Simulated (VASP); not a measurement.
# La3AlP (Pm-3m) in VASP: notebook, part 2 of 2

VASP 6.6.1. The steps go on from the part before.

### Step 4. Single point, LDA

This run uses another cell than the first one, of 32.10 Å³/atom.

Contents of INCAR:

```
SYSTEM = La3AlP
PREC = Accurate
ENCUT = 520
EDIFF = 1E-6
ISMEAR = 0
SIGMA = 0.05
LREAL = .FALSE.
LASPH = .TRUE.
NELM = 100
ALGO = Normal
ISIF = 2
LWAVE = .FALSE.
LCHARG = .FALSE.
NBANDS = 28
```

Contents of KPOINTS:

```
regular mesh
0
G
  5 5 5
  0 0 0
```

Contents of POSCAR:

```
La3AlP
1.0
    5.4342484453      0.0000000000      0.0000000000
    0.0000000000      5.4342484453      0.0000000000
    0.0000000000      0.0000000000      5.4342484453
Al P La
1 1 3
Direct
    0.0000000000      0.0000000000      0.0000000000
    0.5000000000      0.5000000000      0.5000000000
    0.5000000000      0.5000000000      0.0000000000
    0.0000000000      0.5000000000      0.5000000000
    0.5000000000      0.0000000000      0.5000000000
```

Potentials or basis: VASP PAW LDA potentials, release 64 (Al, P, La).

Launch:

```console
> cat potpaw_LDA.64/Al/POTCAR potpaw_LDA.64/P/POTCAR potpaw_LDA.64/La/POTCAR > POTCAR
> mpirun -np 1 vasp_std > vasp.out
```

OUTCAR:

```text
SYSTEM = La3AlP
   PREC = Accurate
   ENCUT = 520
   EDIFF = 1E-6
   ISMEAR = 0
   LREAL = .FALSE.
   LASPH = .TRUE.
   NELM = 100
   ISIF = 2

 ion  position               nearest neighbor table
   1  0.000  0.000  0.000-
   2  0.500  0.500  0.500-   3 2.72   4 2.72   5 2.72   3 2.72   5 2.72   4 2.72
   3  0.500  0.500  0.000-   2 2.72   2 2.72
   4  0.000  0.500  0.500-   2 2.72   2 2.72
   5  0.500  0.000  0.500-   2 2.72   2 2.72

  LATTYP: Found a simple cubic cell.
 ALAT       =     5.4342484453

  Lattice vectors:

 A1 = (   5.4342484453,   0.0000000000,   0.0000000000)
 A2 = (   0.0000000000,   5.4342484453,   0.0000000000)
 A3 = (   0.0000000000,   0.0000000000,   5.4342484453)

Analysis of symmetry for initial positions (statically):
=====================================================================
 Subroutine PRICEL returns:
 Original cell was already a primitive cell.

 Routine SETGRP: Setting up the symmetry group for a
 simple cubic supercell.

 Subroutine GETGRP returns: Found 48 space group operations
 (whereof 48 operations were pure point group operations)
 out of a pool of 48 trial point group operations.

The static configuration has the point symmetry O_h .

Analysis of symmetry for dynamics (positions and initial velocities):
=====================================================================
 Subroutine PRICEL returns:
 Original cell was already a primitive cell.

 Routine SETGRP: Setting up the symmetry group for a
 simple cubic supercell.

 Subroutine GETGRP returns: Found 48 space group operations
 (whereof 48 operations were pure point group operations)
[... 106 lines left out ...]
   EMIN   =  10.00;   EMAX   =-10.00  energy-range for DOS
   EFERMI =   0.00;   METHOD = LEGACY
   ISMEAR =     0;   SIGMA  =   0.05  broadening in eV -4-tet -1-fermi 0-gaus
   EFERMI_NEDOS =   21; number of points for ismear=-14 and -15
   IALGO  =     38    algorithm
   IMIX   =      4    mixing-type and parameters
     AMIX     =   0.40;   BMIX     =  1.00
     AMIX_MAG =   1.60;   BMIX_MAG =  1.00
  volume/ion in A,a.u.               =      32.10       216.59
  Fermi-wavevector in a.u.,A,eV,Ry     =   1.038795  1.963038 14.681987  1.079096
  Thomas-Fermi vector in A             =   2.173296
   LORBIT       =      0    0 simple, 1 ext, 2 COOP (PROOUT), +10 PAW based schemes
   GGA     = CA    functional components
   LHFCALC =     F    Hartree Fock is set to
   AEXX    =    0.0000 exact exchange contribution
   IVDW    =     0    specifies the selected vdW correction
   LEPSILON=     F    determine dielectric tensor
   LRPA    =     F    only Hartree local field effects (RPA)
 non-spin polarized calculation
 Gauss-broadening in eV      SIGMA  =   0.05
  energy-cutoff  :      520.00
  volume of cell :      160.48
 maximum number of plane-waves:      4385
   NGX = 21   NGY = 21   NGZ = 21

 number of electron      41.0000006 magnetization

 Free energy of the ion-electron system (eV)
  ---------------------------------------------------
  ext. energy  EPLUGINS =         0.00000000
  ---------------------------------------------------
  free energy    TOTEN  =       -29.21484582 eV

  energy without entropy =      -29.21002304  energy(sigma->0) =      -29.21243443

 E-fermi :   6.1688     XC(G=0):  -9.4132

 val. band max:        6.1463816956   @ k =   0.2000   0.2000   0.0000
 cond. band min:       6.2994014825   @ k =   0.4000   0.4000   0.4000
 fundamental gap:      0.1530197870
 Fermi energy:         6.1688122740

 k-point     1 :       0.0000    0.0000    0.0000
  band No.  band energies     occupation
      1     -26.2079      2.00000
      2     -26.0384      2.00000
      3     -26.0384      2.00000
      4     -10.4995      2.00000
      5     -10.4995      2.00000
      6     -10.4995      2.00000
[... 299 lines left out ...]
     27       8.0587      0.00000
     28       8.1588      0.00000

------------------------ aborting loop because EDIFF is reached ----------------------------------------

  FORCE on cell =-STRESS in cart. coord.  units (eV):
  Direction    XX          YY          ZZ          XY          YZ          ZX
  --------------------------------------------------------------------------------------
  -------------------------------------------------------------------------------------
  Total        0.8046807      0.8046807      0.8046807      0.0000000     -0.0000000      0.0000000
  in kB        8.0337020      8.0337020      8.0337020      0.0000000     -0.0000000      0.0000000
  external PRESSURE =       8.0337020 kB  Pullay stress =       0.0000000 kB

 VOLUME and BASIS-vectors are now :
 -----------------------------------------------------------------------------
  energy-cutoff  :      520.00
  volume of cell :      160.48
      direct lattice vectors                 reciprocal lattice vectors
     5.434248445  0.000000000  0.000000000     0.184018086  0.000000000  0.000000000
     0.000000000  5.434248445  0.000000000     0.000000000  0.184018086  0.000000000
     0.000000000  0.000000000  5.434248445     0.000000000  0.000000000  0.184018086

 POSITION                                       TOTAL-FORCE (eV/Angst)
 -----------------------------------------------------------------------------------
      0.00000      0.00000      0.00000         0.000000      0.000000      0.000000
      2.71712      2.71712      2.71712         0.000000      0.000000      0.000000
      2.71712      2.71712      0.00000         0.000000      0.000000      0.000000
      0.00000      2.71712      2.71712         0.000000      0.000000      0.000000
      2.71712      0.00000      2.71712         0.000000      0.000000      0.000000
 -----------------------------------------------------------------------------------
    total drift:                                0.000000     -0.000000     -0.000000

  FREE ENERGIE OF THE ION-ELECTRON SYSTEM (eV)
  ---------------------------------------------------
  free  energy   TOTEN  =       -29.2148458227 eV

  energy  without entropy=      -29.2100230422  energy(sigma->0) =      -29.21243443
```

OSZICAR:

```text
N       E                     dE             d eps       ncg     rms          rms(c)
DAV:   1     0.484930409142E+03    0.48493E+03   -0.14066E+04   560   0.183E+03
DAV:   2     0.748027030537E+02   -0.41013E+03   -0.40003E+03   840   0.356E+02
DAV:   3    -0.199753689853E+02   -0.94778E+02   -0.93301E+02   900   0.197E+02
DAV:   4    -0.302119719953E+02   -0.10237E+02   -0.10169E+02  1040   0.806E+01
DAV:   5    -0.315341924440E+02   -0.13222E+01   -0.13167E+01  1112   0.268E+01    0.798E+00
DAV:   6    -0.291924063679E+02    0.23418E+01   -0.14619E+01  1032   0.171E+01    0.413E+00
DAV:   7    -0.292318485303E+02   -0.39442E-01   -0.13726E+00  1104   0.835E+00    0.295E+00
DAV:   8    -0.292179640447E+02    0.13884E-01   -0.14567E-01  1088   0.270E+00    0.985E-01
DAV:   9    -0.292147731469E+02    0.31909E-02   -0.16078E-02  1112   0.912E-01    0.276E-01
DAV:  10    -0.292148211031E+02   -0.47956E-04   -0.22878E-03  1112   0.320E-01    0.128E-01
DAV:  11    -0.292148454029E+02   -0.24300E-04   -0.38467E-04  1048   0.155E-01    0.222E-02
DAV:  12    -0.292148456593E+02   -0.25635E-06   -0.76548E-05  1096   0.669E-02    0.107E-02
DAV:  13    -0.292148458227E+02   -0.16344E-06   -0.94607E-06   984   0.218E-02
   1 F= -.29214846E+02 E0= -.29212434E+02  d E =-.482278E-02
```

It took 24 s on 1 thread of Intel Xeon 8481C, shared host; peak memory 0.23 GiB.

What came out:

```
Free energy            : -29.2148 eV
Pressure               : 0.8 GPa
Band gap on the k mesh : zero (an odd number of electrons rules out a gap without spin polarisation)
```

Caveat: spin-orbit coupling is left out, which moves the levels of the heavy elements.

### Step 5. The runs side by side

```tsv
cell	gap on the mesh (eV)	pressure (GPa)
a = 5.462 Å, 5 atoms	none	0.0
a = 5.489 Å, 5 atoms	none	-0.8
a = 5.434 Å, 5 atoms	none	0.8
```

Alike in all rows: task single point; level LDA; potentials or basis VASP PAW LDA potentials, release 64 (Al, P, La); no spin polarisation; k mesh 5 × 5 × 5; cutoff (eV) 520; smearing gaussian 0.05 eV.

Caveats: spin-orbit coupling is left out, which moves the levels of the heavy elements.

Absolute energies hang on the potentials; compare differences alone.

The gap in the log of VASP goes by the Fermi energy; the results here count the filled bands.